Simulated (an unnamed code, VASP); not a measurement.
# Two plane-wave programs on TiO

The input INCAR:

```
ALGO = Normal
EDIFF = 1E-6
ENCUT = 600
GGA = PS
GGA_COMPAT = F
ISIF = 2
ISMEAR = 0
LASPH = T
LCHARG = F
LREAL = F
LWAVE = F
NBANDS = 36
NELM = 120
PREC = Accurate
SIGMA = 0.02
```

The input KPOINTS:

```
k-points
0
Gamma
  8 8 8
```

POSCAR

```
TiO
1.0
    4.0866680000      0.0000000000      0.0000000000
    0.0000000000      4.0866680000      0.0000000000
    0.0000000000      0.0000000000      4.0866680000
Ti O
3 3
Direct
    0.5000000000      0.0000000000      0.5000000000
    0.0000000000      0.5000000000      0.5000000000
    0.5000000000      0.5000000000      0.0000000000
    0.0000000000      0.0000000000      0.5000000000
    0.5000000000      0.0000000000      0.0000000000
    0.0000000000      0.5000000000      0.0000000000
```

Input for the unnamed code:

```yaml
crystal:
  lattice:
    - [4.086668, 0.0, 0.0]
    - [0.0, 4.086668, 0.0]
    - [0.0, 0.0, 4.086668]
  atoms:
    - { symbol: Ti, position: [0.5, 0.0, 0.5] }
    - { symbol: Ti, position: [0.0, 0.5, 0.5] }
    - { symbol: Ti, position: [0.5, 0.5, 0.0] }
    - { symbol: O, position: [0.0, 0.0, 0.5] }
    - { symbol: O, position: [0.5, 0.0, 0.0] }
    - { symbol: O, position: [0.0, 0.5, 0.0] }
hamiltonian:
  xc: pbesol
  pseudopotentials: { kind: paw }
kpoints:
  mp_grid: { grid: [8, 8, 8] }
scf:
  occupations: { method: gaussian, width: 0.02 }
  convergence: { dr2_threshold: 1.0e-09 }
basis:
  ecutwfc: 600
output:
  eigenvalues: true
  forces: true
  stress: true
```

Alike in both runs: task single point; functional PBEsol; k mesh 8 × 8 × 8; occupations gaussian, width 0.02 eV; no spin polarisation.

```csv
,VASP,unnamed code
version,VASP 6.6.1,unnamed code
potentials or method,"VASP PAW PBE potentials, release 64 (Ti_sv, O)","scalar-relativistic, plane waves, PAW"
plane-wave cutoff (eV),600,600
valence electrons in the cell,54,54
```

VASP gave:

* gap on the k mesh at the Fermi level (eV): none
* pressure (GPa): -7.8

Task: Which values does the unnamed code return?

Result: gap on the k mesh at the Fermi level (eV): none; pressure (GPa): -8.1.

VASP's potentials were made for PBE, not for PBEsol. A gap of «none» marks a metal or a gap that the smearing closes. The functional is the same, so the differences come from potentials, cutoffs and numerics. The unnamed code's warnings: stress scf threshold loose.

Cost of the runs:

|  | unnamed code | VASP |
| --- | --- | --- |
| wall time | 5.6 s | not given |
| run on | 4 threads | 1 core |
| processor | Intel Xeon at 2.5 GHz (Skylake/Cascade Lake) | Intel Xeon 8259CL |
| launch command | `dft run input.yaml --threads 4 --pin off --max-ram 14336MiB --backend cpu --events-out ev --progress --plain --runs-dir out` | `mpirun -np 1 vasp_std > vasp.out` |

Each time is that of a single run on a host shared with other jobs, which can slow it. A time includes anything else that the run computed. The unnamed code was a development build.
